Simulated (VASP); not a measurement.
Write the native input for VASP 6.6.1 that does the following.

```yaml
Task: single point
Functional: PBE
Potentials_or_basis: VASP PAW PBE potentials, release 64 (Al, P)
Cutoff: 400 eV
k_mesh: 3 × 3 × 1
Occupations: gaussian, width 0.1 eV
Spin: no spin polarisation
Dipole_correction: yes
Further_INCAR_settings: ALGO = Normal; EDIFF = 1e-06; NBANDS = 18; NELMDL = -8
```

The structure of Al2P3 lies in POSCAR:

```
Al2P3
1.0
    5.2558458559     -3.0344634933      0.0000000000
   -0.0000004559      6.0689277763      0.0000000000
    0.0000000000      0.0000000000     23.8000000000
Al P
2 3
Direct
    0.3333333333      0.3333333333      0.2941176471
    0.6666666667      0.0000000000      0.2941176471
    0.0000000000     -0.0946846848      0.2941176471
    0.7613513514      0.4280180181      0.2941176471
    0.2386486486      0.6666666667      0.2941176471
```

One way to write it, as run:

INCAR

```
SYSTEM = Al2P3
  PREC = Accurate
  ENCUT = 400
  EDIFF = 1E-6
  ISMEAR = 0
  SIGMA = 0.1
  LREAL = .FALSE.
  LASPH = .TRUE.
  NELM = 120
  ALGO = Normal
  ISIF = 2
  LWAVE = .FALSE.
  LCHARG = .TRUE.
  LDIPOL = .TRUE.
  IDIPOL = 3
  DIPOL = 0.5 0.5 0.294
  GGA = PE
  LELF = .TRUE.
  LVHAR = .TRUE.
  LVACPOTAV = .TRUE.
  NBANDS = 18
  GGA_COMPAT = .FALSE.
  NELMDL = -8
```

KPOINTS

```
regular mesh
0
G
  3 3 1
  0 0 0
```

Potentials or basis: VASP PAW PBE potentials, release 64 (Al, P).

Command:

```console
$ cat potpaw_PBE.64/Al/POTCAR potpaw_PBE.64/P/POTCAR > POTCAR
$ mpirun -np 1 vasp_std > vasp.out
```

Results of the run:

The band gap on the k mesh is zero (an odd number of electrons rules out a gap without spin polarisation).

Caveat: the k points lie up to 0.40 Å⁻¹ apart, too coarse for converged energies and pressures of a metal; an odd number of electrons without spin polarisation forces a metal; a magnetic or distorted state may lie lower.

Run time: 96 s on 1 thread of Intel Xeon 8481C (shared host), peak memory 0.52 GiB.
